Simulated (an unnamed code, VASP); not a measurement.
# MgO: VASP beside the unnamed code

```
Mg O
1.0
     3.29422    0.00000    0.00000
    -1.64711    2.85288    0.00000
     0.00000    0.00000   17.50000
Mg O
1 1
Direct
  0.33333 0.66667 0.25714
  0.66667 0.33333 0.25714
```

Alike in both runs: task single point; functional PBE; dispersion D3(BJ); k mesh 9 × 9 × 1; occupations gaussian, width 0.05 eV; no spin polarisation.

```csv
,VASP,unnamed code
version,VASP 6.6.1,unnamed code
potentials or method,"VASP PAW PBE potentials, release 64 (Mg, O), cutoff 520 eV","scalar-relativistic, plane waves, PAW"
valence electrons in the cell,8,16
```

VASP gave:

| Item | Value |
| --- | --- |
| gap on the k mesh at the Fermi level (eV) | 3.38 |
| least direct gap on the mesh (eV) | 3.71 |

Which values does the unnamed code return?

gap on the k mesh at the Fermi level (eV): 3.39; least direct gap on the mesh (eV): 3.71.

VASP's potentials hold 8 valence electrons a cell and the unnamed code's 16, so a difference there can come from the potentials and not from the codes. The unnamed code's warnings: xc potential rough in thin density.

Cost of the runs:

- unnamed code: 2.5 s of wall time on 1 thread of an Arm Neoverse V1, started by `dft run input.yaml --threads 1 --pin off --max-ram 3072MiB --backend cpu --events-out ev --progress --plain --runs-dir out`.

Each time is that of a single run on a host shared with other jobs, which can slow it. A time includes anything else that the run computed. The unnamed code was a development build. These times show the scale of the cost.
